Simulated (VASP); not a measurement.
# MgS (Fm-3m) in VASP: further runs

MgS is run at these levels: LDA; tasks: single point, relaxation of cell and atoms.

All numbers are computed with VASP 6.6.1; they aren't measurements. Logs are shortened: lines on timing, memory, paths and dates and some standing lists are left out, and cuts for length are marked.

### Step 1. The cell of the first run

Symmetry: Fm-3m, No. 225, cubic system. The conventional cell has a = 5.130 Å, b = 5.130 Å, c = 5.130 Å, α = 90.00°, β = 90.00°, γ = 90.00°. Mg (site symmetry m-3m) has 6 S at 2.57 Å within 3.4 Å. Within 3.4 Å of S (site symmetry m-3m) lie 6 Mg at 2.57 Å.

### Step 2. Single point, LDA

INCAR

```
PREC = Accurate ; ENCUT = 600
EDIFF = 1E-6 ; ISMEAR = 0
SIGMA = 0.01 ; LREAL = F
LASPH = T ; NELM = 120
ALGO = Normal ; ISIF = 2
LWAVE = F ; LCHARG = F
NBANDS = 11 ; GGA_COMPAT = F
```

KPOINTS

```
regular mesh
0
Gamma
  6 6 6
```

POSCAR

```
MgS
1.0
    0.0000000000      2.5651887087      2.5651887087
    2.5651887087      0.0000000000      2.5651887087
    2.5651887087      2.5651887087      0.0000000000
Mg S
1 1
Direct
    0.0000000000      0.0000000000      0.0000000000
    0.5000000000      0.5000000000      0.5000000000
```

Potentials or basis: VASP PAW LDA potentials, release 64 (Mg, S).

On the command line:

```sh
> cat potpaw_LDA.64/Mg/POTCAR potpaw_LDA.64/S/POTCAR > POTCAR
> mpirun -np 1 vasp_std > vasp.out
```

OUTCAR:

```text
PREC = Accurate
   ENCUT = 600
   EDIFF = 1E-6
   ISMEAR = 0
   LREAL = F
   LASPH = T
   NELM = 120
   ISIF = 2

 ion  position               nearest neighbor table
   1  0.000  0.000  0.000-   2 2.57   2 2.57   2 2.57   2 2.57   2 2.57   2 2.57
   2  0.500  0.500  0.500-   1 2.57   1 2.57   1 2.57   1 2.57   1 2.57   1 2.57

  LATTYP: Found a face centered cubic cell.
 ALAT       =     5.1303774174

  Lattice vectors:

 A1 = (   0.0000000000,   2.5651887087,   2.5651887087)
 A2 = (   2.5651887087,   0.0000000000,   2.5651887087)
 A3 = (   2.5651887087,   2.5651887087,   0.0000000000)

Analysis of symmetry for initial positions (statically):
=====================================================================
 Subroutine PRICEL returns:
 Original cell was already a primitive cell.

 Routine SETGRP: Setting up the symmetry group for a
 face centered cubic supercell.

 Subroutine GETGRP returns: Found 48 space group operations
 (whereof 48 operations were pure point group operations)
 out of a pool of 48 trial point group operations.

The static configuration has the point symmetry O_h .

Analysis of symmetry for dynamics (positions and initial velocities):
=====================================================================
 Subroutine PRICEL returns:
 Original cell was already a primitive cell.

 Routine SETGRP: Setting up the symmetry group for a
 face centered cubic supercell.

 Subroutine GETGRP returns: Found 48 space group operations
 (whereof 48 operations were pure point group operations)
 out of a pool of 48 trial point group operations.

The dynamic configuration has the point symmetry O_h .

 Subroutine INISYM returns: Found 48 space group operations
 (whereof 48 operations are pure point group operations),
 and found     1 'primitive' translations

----------------------------------------------------------------------------------------

                                     Primitive cell

  volume of cell :      33.7589

  direct lattice vectors                    reciprocal lattice vectors
     0.000000000  2.565188709  2.565188709    -0.194917434  0.194917434  0.194917434
     2.565188709  0.000000000  2.565188709     0.194917434 -0.194917434  0.194917434
     2.565188709  2.565188709  0.000000000     0.194917434  0.194917434 -0.194917434

  length of vectors
     3.627724662  3.627724662  3.627724662     0.337606898  0.337606898  0.337606898

  position of ions in fractional coordinates (direct lattice)
     0.000000000  0.000000000  0.000000000
     0.500000000  0.500000000  0.500000000

  ion indices of the primitive-cell ions
   primitive index   ion index
                 1           1
                 2           2

----------------------------------------------------------------------------------------

 KPOINTS: regular mesh

Automatic generation of k-mesh.
 Grid dimensions read from file:
 generate k-points for:    6    6    6

 Generating k-lattice:

  Cartesian coordinates                     Fractional coordinates (reciprocal lattice)
    -0.032486239  0.032486239  0.032486239     0.166666667  0.000000000  0.000000000
     0.032486239 -0.032486239  0.032486239     0.000000000  0.166666667  0.000000000
     0.032486239  0.032486239 -0.032486239     0.000000000  0.000000000  0.166666667

  Length of vectors
     0.056267816  0.056267816  0.056267816

  Shift w.r.t. Gamma in fractional coordinates (k-lattice)
     0.000000000  0.000000000  0.000000000

 Subroutine IBZKPT returns following result:
 ===========================================

 Found     16 irreducible k-points:

 Following reciprocal coordinates:
            Coordinates               Weight
  0.000000  0.000000  0.000000      1.000000
  0.166667  0.000000  0.000000      8.000000
  0.333333  0.000000  0.000000      8.000000
  0.500000  0.000000  0.000000      4.000000
  0.166667  0.166667  0.000000      6.000000
  0.333333  0.166667  0.000000     24.000000
[... 8 lines left out ...]
 -0.333333  0.333333  0.166667     24.000000
 -0.333333  0.500000  0.166667     12.000000
   k-points           NKPTS =     16   k-points in BZ     NKDIM =     16   number of bands    NBANDS=     11
   number of dos      NEDOS =    301   number of ions     NIONS =      2
   total plane-waves  NPLWV =  27000
   dimension x,y,z NGX =    30 NGY =   30 NGZ =   30
   dimension x,y,z NGXF=    60 NGYF=   60 NGZF=   60
   ions per type =               1   1
   NGX,Y,Z   is equivalent  to a cutoff of  13.75, 13.75, 13.75 a.u.
   NGXF,Y,Z  is equivalent  to a cutoff of  27.50, 27.50, 27.50 a.u.
 SYSTEM =  unknown system
   PREC   = accura    normal or accurate (medium, high low for compatibility)
   ISTART =      0    job   : 0-new  1-cont  2-samecut
   ICHARG =      2    charge: 1-file 2-atom 10-const
   ISPIN  =      1    spin polarized calculation?
   LNONCOLLINEAR =      F non collinear calculations
   LSORBIT =      F    spin-orbit coupling
   LASPH  =      T    aspherical Exc in radial PAW
   ENCUT  =  600.0 eV  44.10 Ry    6.64 a.u.   7.25  7.25  7.25*2*pi/ulx,y,z
   NELM   =    120;   NELMIN=  2; NELMDL= -5     # of ELM steps
   EDIFF  = 0.1E-05   stopping-criterion for ELM
   LREAL  =      F    real-space projection
   EDIFFG = 0.1E-04   stopping-criterion for IOM
   NSW    =      0    number of steps for IOM
   IBRION =     -1    ionic relax: 0-MD 1-quasi-New 2-CG
   NFREE  =      0    steps in history (QN), initial steepest desc. (CG)
   ISIF   =      2    stress and relaxation
   ISYM   =      2    0-nonsym 1-usesym 2-fastsym
   POTIM  = 0.5000    time-step for ionic-motion
   TEBEG  =    0.0;   TEEND  =   0.0 temperature during run
   PSTRESS=    0.0 pullay stress
   NELECT =       8.0000    total number of electrons
   NUPDOWN=      -1.0000    fix difference up-down
   EMIN   =  10.00;   EMAX   =-10.00  energy-range for DOS
   EFERMI =   0.00;   METHOD = LEGACY
   ISMEAR =     0;   SIGMA  =   0.01  broadening in eV -4-tet -1-fermi 0-gaus
   EFERMI_NEDOS =   21; number of points for ismear=-14 and -15
   IALGO  =     38    algorithm
   IMIX   =      4    mixing-type and parameters
     AMIX     =   0.40;   BMIX     =  1.00
     AMIX_MAG =   1.60;   BMIX_MAG =  1.00
  volume/ion in A,a.u.               =      16.88       113.91
  Fermi-wavevector in a.u.,A,eV,Ry     =   1.013076  1.914437 13.963981  1.026324
  Thomas-Fermi vector in A             =   2.146224
   LORBIT       =      0    0 simple, 1 ext, 2 COOP (PROOUT), +10 PAW based schemes
   GGA     = CA    functional components
   LHFCALC =     F    Hartree Fock is set to
   AEXX    =    0.0000 exact exchange contribution
   IVDW    =     0    specifies the selected vdW correction
   LEPSILON=     F    determine dielectric tensor
   LRPA    =     F    only Hartree local field effects (RPA)
 non-spin polarized calculation
 Gauss-broadening in eV      SIGMA  =   0.01
  energy-cutoff  :      600.00
  volume of cell :       33.76
 maximum number of plane-waves:      1158
 NGX is ok and might be reduce to    30

 number of electron       8.0000001 magnetization

 Free energy of the ion-electron system (eV)
  ---------------------------------------------------
  ext. energy  EPLUGINS =         0.00000000
  ---------------------------------------------------
  free energy    TOTEN  =        -9.58903339 eV

  energy without entropy =       -9.58903339  energy(sigma->0) =       -9.58903339

 E-fermi :   4.0934     XC(G=0): -10.1627

 val. band max:        3.9732785395   @ k =   0.0000   0.0000   0.0000
 cond. band min:       6.6181777999   @ k =   0.5000   0.5000   0.0000
 fundamental gap:      2.6448992604
 Fermi energy:         4.0933946762

 k-point     1 :       0.0000    0.0000    0.0000
  band No.  band energies     occupation
      1      -8.9168      2.00000
      2       3.9733      2.00000
      3       3.9733      2.00000
      4       3.9733      2.00000
      5       7.8050      0.00000
      6      11.7779      0.00000
      7      11.7779      0.00000
      8      11.7779      0.00000
      9      14.2802      0.00000
     10      14.2802      0.00000
     11      16.4228      0.00000

 k-point     2 :       0.1667    0.0000    0.0000
  band No.  band energies     occupation
      1      -8.6304      2.00000
      2       2.2553      2.00000
      3       3.7870      2.00000
      4       3.7870      2.00000
      5       8.8606      0.00000
      6      11.5662      0.00000
      7      12.0725      0.00000
      8      12.0725      0.00000
      9      13.5582      0.00000
     10      13.5582      0.00000
     11      16.4271      0.00000

 k-point     3 :       0.3333    0.0000    0.0000
  band No.  band energies     occupation
      1      -7.9291      2.00000
      2      -0.0955      2.00000
      3       3.4681      2.00000
      4       3.4681      2.00000
      5       8.6701      0.00000
      6      11.2005      0.00000
      7      11.2005      0.00000
      8      13.5163      0.00000
      9      15.4801      0.00000
     10      15.4801      0.00000
     11      15.4985      0.00000

 k-point     4 :       0.5000    0.0000    0.0000
  band No.  band energies     occupation
      1      -7.4697      2.00000
      2      -1.1654      2.00000
      3       3.3287      2.00000
      4       3.3287      2.00000
      5       8.4098      0.00000
      6      10.7611      0.00000
      7      10.7611      0.00000
      8      14.2701      0.00000
      9      16.1583      0.00000
     10      18.5148      0.00000
     11      18.5148      0.00000

 k-point     5 :       0.1667    0.1667    0.0000
  band No.  band energies     occupation
      1      -8.5373      2.00000
      2       2.3682      2.00000
      3       3.3948      2.00000
      4       3.3948      2.00000
      5       9.4259      0.00000
      6      10.2797      0.00000
      7      11.8218      0.00000
      8      12.9958      0.00000
      9      12.9958      0.00000
     10      14.7556      0.00000
     11      18.1656      0.00000
[... 99 lines left out ...]
 k-point    13 :       0.5000    0.5000    0.0000
  band No.  band energies     occupation
      1      -7.0565      2.00000
      2      -0.5079      2.00000
      3       2.1670      2.00000
      4       2.1670      2.00000
      5       6.6182      0.00000
      6       8.0889      0.00000
      7      16.1851      0.00000
      8      16.8465      0.00000
      9      17.4997      0.00000
     10      17.4997      0.00000
     11      20.0099      0.00000

 k-point    14 :       0.5000    0.3333    0.1667
  band No.  band energies     occupation
      1      -7.4463      2.00000
      2       0.0607      2.00000
      3       1.6044      2.00000
      4       2.6333      2.00000
      5       9.2112      0.00000
      6      10.4585      0.00000
      7      11.2614      0.00000
      8      13.8949      0.00000
      9      15.5706      0.00000
     10      18.8840      0.00000
     11      19.4871      0.00000

 k-point    15 :      -0.3333    0.3333    0.1667
  band No.  band energies     occupation
      1      -7.1321      2.00000
      2      -0.2195      2.00000
      3       1.0558      2.00000
      4       2.2552      2.00000
      5       9.2454      0.00000
      6      10.6237      0.00000
      7      12.6678      0.00000
      8      12.8937      0.00000
      9      16.2535      0.00000
     10      18.0074      0.00000
     11      19.8889      0.00000

 k-point    16 :      -0.3333    0.5000    0.1667
  band No.  band energies     occupation
      1      -7.0169      2.00000
      2      -0.0441      2.00000
      3       1.1944      2.00000
      4       1.5911      2.00000
      5       8.3312      0.00000
      6      10.0388      0.00000
      7      13.1394      0.00000
      8      13.8257      0.00000
      9      17.9261      0.00000
     10      19.1602      0.00000
     11      19.6364      0.00000

------------------------ aborting loop because EDIFF is reached ----------------------------------------

  FORCE on cell =-STRESS in cart. coord.  units (eV):
  Direction    XX          YY          ZZ          XY          YZ          ZX
  --------------------------------------------------------------------------------------
  -------------------------------------------------------------------------------------
  Total       -0.1255593     -0.1255593     -0.1255593     -0.0000000      0.0000000      0.0000000
  in kB       -5.9589760     -5.9589760     -5.9589760     -0.0000000      0.0000000      0.0000000
  external PRESSURE =      -5.9589760 kB  Pullay stress =       0.0000000 kB

 VOLUME and BASIS-vectors are now :
 -----------------------------------------------------------------------------
  energy-cutoff  :      600.00
  volume of cell :       33.76
      direct lattice vectors                 reciprocal lattice vectors
     0.000000000  2.565188709  2.565188709    -0.194917434  0.194917434  0.194917434
     2.565188709  0.000000000  2.565188709     0.194917434 -0.194917434  0.194917434
     2.565188709  2.565188709  0.000000000     0.194917434  0.194917434 -0.194917434

 POSITION                                       TOTAL-FORCE (eV/Angst)
 -----------------------------------------------------------------------------------
      0.00000      0.00000      0.00000        -0.000000      0.000000      0.000000
      2.56519      2.56519      2.56519         0.000000     -0.000000     -0.000000
 -----------------------------------------------------------------------------------
    total drift:                               -0.000000     -0.000000      0.000000

  FREE ENERGIE OF THE ION-ELECTRON SYSTEM (eV)
  ---------------------------------------------------
  free  energy   TOTEN  =        -9.5890333870 eV

  energy  without entropy=       -9.5890333870  energy(sigma->0) =       -9.58903339
```

Run time: 5.5 s. Hardware: 1 thread of Intel Xeon 8481C, shared host; peak memory 0.15 GiB.

Results:

- Free energy: -9.5890 eV
- Pressure: -0.6 GPa
- Band gap on the k mesh: 2.64 eV (least direct gap 3.83 eV)

A k mesh can miss the band edges.

(Continued in part 2 of 2.)
